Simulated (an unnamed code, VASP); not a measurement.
# Two plane-wave programs on WS2

```
W S
1.0
     3.18772    0.00000    0.00000
    -1.59386    2.76065    0.00000
     0.00000    0.00000   14.83371
W S
2 4
Direct
  0.33333 0.66667 0.25000
  0.66667 0.33333 0.75000
  0.33333 0.66667 0.64408
  0.66667 0.33333 0.14408
  0.33333 0.66667 0.85592
  0.66667 0.33333 0.35592
```

Alike in both runs: functional PBE; k mesh 12 × 12 × 2; occupations gaussian, width 0.02 eV; no spin polarisation.

The unnamed code relaxed the structure, and its values are those at the end. VASP's run is a single point on that final structure, the one shown.

|  | VASP | unnamed code |
| --- | --- | --- |
| version | VASP 6.6.1 | unnamed code |
| potentials or method | VASP PAW PBE potentials, release 64 (W_sv, S) | scalar-relativistic, plane waves, PAW |
| plane-wave cutoff (eV) | 520 | 420 |
| valence electrons in the cell | 52 | 52 |

The unnamed code gave:

* gap on the k mesh at the Fermi level (eV): 1.63
* least direct gap on the mesh (eV): 1.80
* pressure (GPa): 0.0

Question: What did VASP give for the same quantities?

Answer: gap on the k mesh at the Fermi level (eV): 1.64; least direct gap on the mesh (eV): 1.80; pressure (GPa): 0.0.

The functional is the same, so the differences come from potentials, cutoffs and numerics.

Neither program's run includes spin-orbit coupling.

Run times:

- unnamed code: 15 s of wall time on 4 threads of an Intel Xeon 6975P-C (Granite Rapids), started by `dft run input.yaml --threads 4 --pin off --max-ram 10240MiB --backend cpu --events-out ev --progress --plain --runs-dir out`.

Each run was timed once on a host shared with other jobs, which can slow it. The unnamed code's time covers its whole relaxation, of 13 steps. The unnamed code was a development build. These times show the scale of the cost.
